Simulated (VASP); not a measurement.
# MoS2 (v_ha.a) in VASP: single point with PBEsol+D3(BJ)

Aim: the single point of MoS2 (v_ha.a) with PBEsol+D3(BJ).

All numbers are computed with VASP 6.6.1; they aren't measurements. Logs are shortened: lines on timing, memory, paths and dates and some standing lists are left out, and cuts for length are marked.

## (1) The cell of the first run

The cell holds a slab with vacuum, 3 atoms: a = 3.117 Å, b = 3.117 Å, c = 24.460 Å, α = 90.00°, β = 90.00°, γ = 120.00°.

## (2) Single point, PBEsol+D3(BJ)

INCAR reads:

```
SYSTEM = MoS2
PREC     = Accurate       ! precision mode
ENCUT    = 400            ! plane-wave cutoff, eV
EDIFF    = 1E-6           ! SCF threshold, eV
ISMEAR   = 0              ! smearing method
SIGMA    = 0.04           ! smearing width, eV
LREAL    = .FALSE.        ! projectors in reciprocal space
LASPH    = .TRUE.         ! aspherical terms in the spheres
NELM     = 120            ! most SCF steps
ALGO     = Normal         ! electronic algorithm
ISIF     = 2              ! what is computed and relaxed
LWAVE    = .FALSE.        ! write WAVECAR
LCHARG   = .FALSE.        ! write CHGCAR
LDIPOL   = .TRUE.       
IDIPOL   = 3            
DIPOL    = 0.5 0.5 0.379
GGA      = PS             ! functional
IVDW     = 12             ! dispersion correction
NBANDS   = 20             ! bands
GGA_COMPAT= .FALSE.      
NELMDL   = -8
```

KPOINTS reads:

```
Automatic mesh
0
G
  12 12 1
  0 0 0
```

POSCAR reads:

```
MoS2
1.0
    3.1168847833      0.0000000000      0.0000000000
   -1.5584423917      2.6993014030      0.0000000000
    0.0000000000      0.0000000000     24.4600000000
S Mo
2 1
Direct
    0.6666666667      0.3333333333      0.3152921934
    0.6666666667      0.3333333333      0.4429535342
    0.3333333333      0.6666666667      0.3792417350
```

Potentials or basis: VASP PAW PBE potentials, release 64 (S, Mo_sv).

The run is started by

```console
cat potpaw_PBE.64/S/POTCAR potpaw_PBE.64/Mo_sv/POTCAR > POTCAR
mpirun -np 1 vasp_std > vasp.out
```

OUTCAR:

```text
SYSTEM = MoS2
   PREC = Accurate
   ENCUT = 400
   EDIFF = 1E-6
   ISMEAR = 0
   LREAL = .FALSE.
   LASPH = .TRUE.
   NELM = 120
   ISIF = 2
   GGA = PS
   IVDW = 12
   NELMDL = -8
 IVDW          = 12

 ion  position               nearest neighbor table
   1  0.667  0.333  0.315-   3 2.38   3 2.38   3 2.38
   2  0.667  0.333  0.443-   3 2.38   3 2.38   3 2.38
   3  0.333  0.667  0.379-   2 2.38   2 2.38   2 2.38   1 2.38   1 2.38   1 2.38

  LATTYP: Found a hexagonal cell.
 ALAT       =     3.1168847833
 C/A-ratio  =     7.8475791377

  Lattice vectors:

 A1 = (   3.1168847833,   0.0000000000,   0.0000000000)
 A2 = (  -1.5584423917,   2.6993014030,   0.0000000000)
 A3 = (   0.0000000000,   0.0000000000,  24.4600000000)

Analysis of symmetry for initial positions (statically):
=====================================================================
 Subroutine PRICEL returns:
 Original cell was already a primitive cell.

 Routine SETGRP: Setting up the symmetry group for a
 hexagonal supercell.

 Subroutine GETGRP returns: Found  6 space group operations
 (whereof  6 operations were pure point group operations)
 out of a pool of 24 trial point group operations.

The static configuration has the point symmetry C_3v.

Analysis of symmetry for dynamics (positions and initial velocities):
=====================================================================
 Subroutine PRICEL returns:
 Original cell was already a primitive cell.

 Routine SETGRP: Setting up the symmetry group for a
 hexagonal supercell.

 Subroutine GETGRP returns: Found  6 space group operations
 (whereof  6 operations were pure point group operations)
 out of a pool of 24 trial point group operations.

The dynamic configuration has the point symmetry C_3v.

 Subroutine INISYM returns: Found  6 space group operations
 (whereof  6 operations are pure point group operations),
 and found     1 'primitive' translations

----------------------------------------------------------------------------------------

                                     Primitive cell

  volume of cell :     205.7920

  direct lattice vectors                    reciprocal lattice vectors
     3.116884783  0.000000000  0.000000000     0.320833162  0.185233112  0.000000000
    -1.558442392  2.699301403  0.000000000     0.000000000  0.370466225  0.000000000
     0.000000000  0.000000000 24.460000000     0.000000000  0.000000000  0.040883074

  length of vectors
     3.116884783  3.116884783 24.460000000     0.370466225  0.370466225  0.040883074

  position of ions in fractional coordinates (direct lattice)
     0.666666667  0.333333333  0.315292193
     0.666666667  0.333333333  0.442953534
     0.333333333  0.666666667  0.379241735

  ion indices of the primitive-cell ions
   primitive index   ion index
                 1           1
                 2           2
                 3           3

----------------------------------------------------------------------------------------

 KPOINTS: Automatic mesh

Automatic generation of k-mesh.
 Grid dimensions read from file:
 generate k-points for:   12   12    1

 Generating k-lattice:

  Cartesian coordinates                     Fractional coordinates (reciprocal lattice)
     0.026736097  0.015436093  0.000000000     0.083333333  0.000000000  0.000000000
     0.000000000  0.030872185  0.000000000     0.000000000  0.083333333  0.000000000
     0.000000000  0.000000000  0.040883074     0.000000000  0.000000000  1.000000000

  Length of vectors
     0.030872185  0.030872185  0.040883074

  Shift w.r.t. Gamma in fractional coordinates (k-lattice)
     0.000000000  0.000000000  0.000000000

 Subroutine IBZKPT returns following result:
 ===========================================

 Found     19 irreducible k-points:

 Following reciprocal coordinates:
            Coordinates               Weight
  0.000000  0.000000  0.000000      1.000000
  0.083333 -0.000000  0.000000      6.000000
  0.166667 -0.000000  0.000000      6.000000
  0.250000 -0.000000  0.000000      6.000000
  0.333333 -0.000000  0.000000      6.000000
  0.416667 -0.000000  0.000000      6.000000
[... 11 lines left out ...]
  0.333333  0.250000  0.000000     12.000000
  0.333333  0.333333  0.000000      2.000000
   k-points           NKPTS =     19   k-points in BZ     NKDIM =     19   number of bands    NBANDS=     20
   number of dos      NEDOS =    301   number of ions     NIONS =      3
   total plane-waves  NPLWV =  64000
   dimension x,y,z NGX =    20 NGY =   20 NGZ =  160
   dimension x,y,z NGXF=    40 NGYF=   40 NGZF=  320
   ions per type =               2   1
   NGX,Y,Z   is equivalent  to a cutoff of  10.67, 10.67, 10.87 a.u.
   NGXF,Y,Z  is equivalent  to a cutoff of  21.33, 21.33, 21.75 a.u.
 SYSTEM =  MoS2
   PREC   = accura    normal or accurate (medium, high low for compatibility)
   ISTART =      0    job   : 0-new  1-cont  2-samecut
   ICHARG =      2    charge: 1-file 2-atom 10-const
   ISPIN  =      1    spin polarized calculation?
   LNONCOLLINEAR =      F non collinear calculations
   LSORBIT =      F    spin-orbit coupling
   LASPH  =      T    aspherical Exc in radial PAW
   ENCUT  =  400.0 eV  29.40 Ry    5.42 a.u.   5.08  5.08 39.89*2*pi/ulx,y,z
   NELM   =    120;   NELMIN=  2; NELMDL= -8     # of ELM steps
   EDIFF  = 0.1E-05   stopping-criterion for ELM
   LREAL  =      F    real-space projection
   EDIFFG = 0.1E-04   stopping-criterion for IOM
   NSW    =      0    number of steps for IOM
   IBRION =     -1    ionic relax: 0-MD 1-quasi-New 2-CG
   NFREE  =      0    steps in history (QN), initial steepest desc. (CG)
   ISIF   =      2    stress and relaxation
   ISYM   =      2    0-nonsym 1-usesym 2-fastsym
   POTIM  = 0.5000    time-step for ionic-motion
   TEBEG  =    0.0;   TEEND  =   0.0 temperature during run
   PSTRESS=    0.0 pullay stress
   NELECT =      26.0000    total number of electrons
   NUPDOWN=      -1.0000    fix difference up-down
   EMIN   =  10.00;   EMAX   =-10.00  energy-range for DOS
   EFERMI =   0.00;   METHOD = LEGACY
   ISMEAR =     0;   SIGMA  =   0.04  broadening in eV -4-tet -1-fermi 0-gaus
   EFERMI_NEDOS =   21; number of points for ismear=-14 and -15
   IALGO  =     38    algorithm
   IMIX   =      4    mixing-type and parameters
     AMIX     =   0.40;   BMIX     =  1.00
     AMIX_MAG =   1.60;   BMIX_MAG =  1.00
  volume/ion in A,a.u.               =      68.60       462.92
  Fermi-wavevector in a.u.,A,eV,Ry     =   0.821466  1.552346  9.181305  0.674807
  Thomas-Fermi vector in A             =   1.932630
   LORBIT       =      0    0 simple, 1 ext, 2 COOP (PROOUT), +10 PAW based schemes
   GGA     = PS    functional components
   LHFCALC =     F    Hartree Fock is set to
   AEXX    =    0.0000 exact exchange contribution
   IVDW    =    12    specifies the selected vdW correction
   LEPSILON=     F    determine dielectric tensor
   LRPA    =     F    only Hartree local field effects (RPA)
 non-spin polarized calculation
 Gauss-broadening in eV      SIGMA  =   0.04
  energy-cutoff  :      400.00
  volume of cell :      205.79
 maximum number of plane-waves:      3765
   NGX = 11   NGY = 11   NGZ = 79

 dipolmoment           0.000000      0.000000     -0.000069 electrons x Angstroem

 number of electron      26.0000002 magnetization

 dipolmoment           0.000000      0.000000      0.000225 electrons x Angstroem

 Free energy of the ion-electron system (eV)
  ---------------------------------------------------
  ext. energy  EPLUGINS =         0.00000000
  ---------------------------------------------------
  free energy    TOTEN  =       -23.41654601 eV

  energy without entropy =      -23.41654601  energy(sigma->0) =      -23.41654601

 E-fermi :  -2.2813     XC(G=0):  -3.2094

 val. band max:       -2.6204019114   @ k =   0.3333   0.3333   0.0000
 cond. band min:      -0.7245933905   @ k =   0.3333   0.3333   0.0000
 fundamental gap:      1.8958085209
 Fermi energy:        -2.2812502607

 k-point     1 :       0.0000    0.0000    0.0000
  band No.  band energies     occupation
      1     -63.2946      2.00000
      2     -37.5292      2.00000
      3     -37.2332      2.00000
      4     -37.2332      2.00000
      5     -16.9318      2.00000
      6     -15.5641      2.00000
[... 12 lines left out ...]
     19       3.0066      0.00000
     20       3.4612      0.00000

 k-point     2 :       0.0833   -0.0000    0.0000
  band No.  band energies     occupation
      1     -63.2913      2.00000
      2     -37.5228      2.00000
      3     -37.2655      2.00000
      4     -37.2405      2.00000
      5     -16.8184      2.00000
      6     -15.5173      2.00000
[... 12 lines left out ...]
     19       3.1487      0.00000
     20       3.6245      0.00000

 k-point     3 :       0.1667   -0.0000    0.0000
  band No.  band energies     occupation
      1     -63.2821      2.00000
      2     -37.5053      2.00000
      3     -37.3531      2.00000
      4     -37.2603      2.00000
      5     -16.4953      2.00000
      6     -15.3842      2.00000
[... 12 lines left out ...]
     19       3.5642      0.00000
     20       4.0544      0.00000

 k-point     4 :       0.2500   -0.0000    0.0000
  band No.  band energies     occupation
      1     -63.2695      2.00000
      2     -37.4813      2.00000
      3     -37.4711      2.00000
      4     -37.2873      2.00000
      5     -16.0143      2.00000
      6     -15.1878      2.00000
[... 12 lines left out ...]
     19       4.2112      0.00000
     20       4.7325      0.00000

 k-point     5 :       0.3333   -0.0000    0.0000
  band No.  band energies     occupation
      1     -63.2569      2.00000
      2     -37.5869      2.00000
      3     -37.4571      2.00000
      4     -37.3141      2.00000
      5     -15.4688      2.00000
      6     -14.9705      2.00000
[... 12 lines left out ...]
     19       4.8929      0.00000
     20       5.4016      0.00000

 k-point     6 :       0.4167   -0.0000    0.0000
  band No.  band energies     occupation
      1     -63.2477      2.00000
      2     -37.6704      2.00000
      3     -37.4394      2.00000
      4     -37.3338      2.00000
      5     -15.0074      2.00000
      6     -14.7943      2.00000
[... 12 lines left out ...]
     19       5.1448      0.00000
     20       5.4485      0.00000

 k-point     7 :       0.5000   -0.0000    0.0000
  band No.  band energies     occupation
      1     -63.2443      2.00000
      2     -37.7007      2.00000
      3     -37.4329      2.00000
      4     -37.3409      2.00000
      5     -14.8197      2.00000
      6     -14.7252      2.00000
[... 12 lines left out ...]
     19       5.2685      0.00000
     20       5.7649      0.00000
[... 162 lines left out ...]
 k-point    15 :       0.3333    0.1667    0.0000
  band No.  band energies     occupation
      1     -63.2443      2.00000
      2     -37.6425      2.00000
      3     -37.4329      2.00000
      4     -37.4021      2.00000
      5     -14.8451      2.00000
      6     -14.7039      2.00000
[... 12 lines left out ...]
     19       6.1132      0.00000
     20       6.1475      0.00000

 k-point    16 :       0.4167    0.1667    0.0000
  band No.  band energies     occupation
      1     -63.2413      2.00000
      2     -37.6627      2.00000
      3     -37.4272      2.00000
      4     -37.4147      2.00000
      5     -14.6809      2.00000
      6     -14.6367      2.00000
[... 12 lines left out ...]
     19       6.6591      0.00000
     20       6.6741      0.00000

 k-point    17 :       0.2500    0.2500    0.0000
  band No.  band energies     occupation
      1     -63.2443      2.00000
      2     -37.6149      2.00000
      3     -37.4329      2.00000
      4     -37.4307      2.00000
      5     -14.8534      2.00000
      6     -14.6967      2.00000
[... 12 lines left out ...]
     19       5.8795      0.00000
     20       6.1554      0.00000

 k-point    18 :       0.3333    0.2500    0.0000
  band No.  band energies     occupation
      1     -63.2396      2.00000
      2     -37.6206      2.00000
      3     -37.4775      2.00000
      4     -37.4241      2.00000
      5     -14.6016      2.00000
      6     -14.5812      2.00000
[... 12 lines left out ...]
     19       5.7110      0.00000
     20       6.7780      0.00000

 k-point    19 :       0.3333    0.3333    0.0000
  band No.  band energies     occupation
      1     -63.2379      2.00000
      2     -37.5853      2.00000
      3     -37.5324      2.00000
      4     -37.4208      2.00000
      5     -14.5360      2.00000
      6     -14.5067      2.00000
[... 12 lines left out ...]
     19       5.0095      0.00000
     20       7.0682      0.00000

------------------------ aborting loop because EDIFF is reached ----------------------------------------

 vacuum level on the upper side and lower side of the slab       (xc-potential included)        -0.005        -0.010

 Edisp (eV)   -0.75030

 E8    (eV) :    -0.4919

  FORCE on cell =-STRESS in cart. coord.  units (eV):
  Direction    XX          YY          ZZ          XY          YZ          ZX
  --------------------------------------------------------------------------------------
  -------------------------------------------------------------------------------------
  Total      -0.03042    -0.03042     0.06259     0.00000    -0.00000     0.00000
  in kB      -0.23685    -0.23685     0.48728     0.00000    -0.00000     0.00000
  external pressure =        0.00 kB  Pullay stress =        0.00 kB

 VOLUME and BASIS-vectors are now :
 -----------------------------------------------------------------------------
  energy-cutoff  :      400.00
  volume of cell :      205.79
      direct lattice vectors                 reciprocal lattice vectors
     3.116884783  0.000000000  0.000000000     0.320833162  0.185233112  0.000000000
    -1.558442392  2.699301403  0.000000000     0.000000000  0.370466225  0.000000000
     0.000000000  0.000000000 24.460000000     0.000000000  0.000000000  0.040883074

 POSITION                                       TOTAL-FORCE (eV/Angst)
 -----------------------------------------------------------------------------------
      1.55844      0.89977      7.71205        -0.000000      0.000000     -0.010012
      1.55844      0.89977     10.83464         0.000000      0.000000      0.104559
     -0.00000      1.79953      9.27625        -0.000000     -0.000000     -0.094547
 -----------------------------------------------------------------------------------
    total drift:                                0.000001     -0.000000      0.000410

  FREE ENERGIE OF THE ION-ELECTRON SYSTEM (eV)
  ---------------------------------------------------
  free  energy   TOTEN  =       -24.1668448689 eV

  energy  without entropy=      -24.1668448689  energy(sigma->0) =      -24.16684487

 vacuum level on the upper side and lower side of the slab         3.288         3.282
```

It took 45 s on 1 thread of Intel Xeon 6975P-C (Granite Rapids), shared host; peak memory 0.26 GiB.

What came out:

* Free energy: -24.1668 eV
* Largest force: 0.105 eV/Å
* Band gap on the k mesh: 1.90 eV, direct
* Dispersion energy per atom: -0.250 eV

Forces on the atoms (eV/Å):
```
S    0.000  0.000 -0.010
S    0.000  0.000  0.105
Mo   0.000  0.000 -0.095
```

Caveat: the PAW data sets were made with another functional, which shifts forces and pressure a little.
